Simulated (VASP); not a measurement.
Input of a VASP 6.6.1 run:

File INCAR:

```
PREC = Accurate ; ENCUT = 600
EDIFF = 1E-6 ; ISMEAR = 0
SIGMA = 0.2 ; LREAL = False
LASPH = True ; NELM = 200
ALGO = Normal ; ISIF = 2
LWAVE = False ; LCHARG = False
GGA = PE ; NBANDS = 19
GGA_COMPAT = False ; LMAXMIX = 6
```

Contents of KPOINTS:

```
Automatic mesh
0
Gamma
  6 6 4
```

Contents of POSCAR:

```
Ho2O
1.0
    3.6252308110      0.0000000000      0.0117361005
    0.0000000000      3.4756961480      0.0000000000
   -0.0122131592      0.0000000000      6.4197957768
Ho O
2 1
Direct
    0.5441566288      0.0000000000      0.9763314071
    1.0430803698      0.0000000000      0.4679890253
    0.0438024714      0.0000000000      0.1464656676
```

Potentials or basis: VASP PAW PBE potentials, release 64 (Ho_3, O), 4f in core.

Launch:

```sh
$ cat potpaw_PBE.64/Ho_3/POTCAR potpaw_PBE.64/O/POTCAR > POTCAR
$ mpirun -np 1 vasp_std > vasp.out
```

Estimate the band gap on the k mesh.

zero (bands 12 and 13 overlap by 1.01 eV).

Predict the pressure.

0.8 GPa.

Forces on the atoms (eV/Å):
```
Ho   0.000  0.000 -0.203
Ho   0.002  0.000  0.253
O   -0.002  0.000 -0.050
```

Caveat: spin-orbit coupling is left out, which moves the levels of the heavy elements; the 4f electrons are frozen in the core, so they carry no moment and show no levels; the run has no spin polarisation. With open d or f shells a metallic result of PBE can be an artefact of self-interaction; +U or a hybrid may open a gap.

Run time: the PBE single point behind this (3 atoms in its input) took 1.8 min (wall time) on one MPI rank of Intel Xeon Platinum 8259CL (Skylake/Cascade Lake). The host was shared with other jobs.
